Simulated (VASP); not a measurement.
Hf6TiO16 (a cell with a defect): single point with PBE

System: Hf6TiO16 (a cell with a defect).

```
CELL_PARAMETERS angstrom
0.00000 5.06970 5.10173
5.29432 0.00000 5.10173
5.29432 5.06970 0.00000
ATOMIC_POSITIONS crystal
Hf 0.23867 0.02684 0.00516
Hf 0.78548 0.99031 0.47069
Hf 0.23529 0.02789 0.48657
Hf 0.71198 0.54548 0.00819
Hf 0.23647 0.49460 0.47666
Hf 0.76133 0.99576 0.96130
Ti 0.30091 0.46777 0.98290
O 0.98276 0.28307 0.11090
O 0.53609 0.89601 0.50729
O 0.33388 0.39892 0.75072
O 0.91817 0.94600 0.16162
O 0.17215 0.37581 0.31145
O 0.58537 0.92207 0.82633
O 0.35433 0.66755 0.11159
O 0.87416 0.10942 0.61869
O 0.15778 0.84337 0.39823
O 0.61411 0.35102 0.94243
O 0.40109 0.08850 0.13220
O 0.90351 0.61037 0.67640
O 0.16403 0.17050 0.71605
O 0.73095 0.68816 0.16309
O 0.14198 0.76108 0.83923
O 0.56522 0.30462 0.37144
```

* Program: VASP 6.6.1
* Task: single point
* Functional: PBE
* Potentials or basis: VASP PAW PBE potentials, release 64 (Hf_pv, Ti_sv, O)
* Cutoff: 520 eV
* k mesh: 1 × 1 × 1
* Occupations: fermi-dirac, width 0.01 eV
* Spin: no spin polarisation
* Dipole correction: no
* Charge: -4
* Further INCAR settings: ALGO = Normal; EDIFF = 1e-06; NBANDS = 101; NELECT = 172.0

```yaml
Largest_force: 0.179 eV/Å
```

Forces on the atoms (eV/Å):
```
Hf   0.013  0.042  0.016
Hf   0.020 -0.005 -0.020
Hf   0.036 -0.026  0.017
Hf   0.031 -0.004 -0.020
Hf  -0.052  0.025 -0.012
Hf  -0.016  0.009 -0.056
Ti   0.026  0.029 -0.050
O   -0.060 -0.061 -0.024
O    0.073 -0.072  0.046
O   -0.108 -0.139 -0.035
O    0.049 -0.032  0.013
O    0.049  0.166 -0.043
O    0.023  0.022 -0.005
O    0.055  0.074  0.085
O   -0.082  0.067 -0.059
O    0.039 -0.017 -0.024
O   -0.026  0.115  0.066
O   -0.054  0.000 -0.076
O    0.028  0.020  0.043
O   -0.030  0.067  0.037
O   -0.080 -0.130  0.060
O    0.056 -0.145  0.073
O    0.010 -0.006 -0.034
```

Levels at points of the mesh, in eV from the Fermi level:
```
           k point  band 84  band 85  band 86  band 87  band 88  band 89
(0.00, 0.00, 0.00)    -0.54    -0.48    -0.36     2.56     3.00     3.50
```

Run time: 100 s on 1 thread of Intel Xeon 8481C, on a shared host, peak memory 0.4 GiB.

Caveat: the k points lie up to 1.06 Å⁻¹ apart, too coarse for converged energies, forces and pressures; the cell carries a net charge on a neutralising background, which shifts energy and pressure; the cell is charged against a uniform background, so pressure and absolute levels hang on convention; spin-orbit coupling is left out, which moves the levels of the heavy elements.
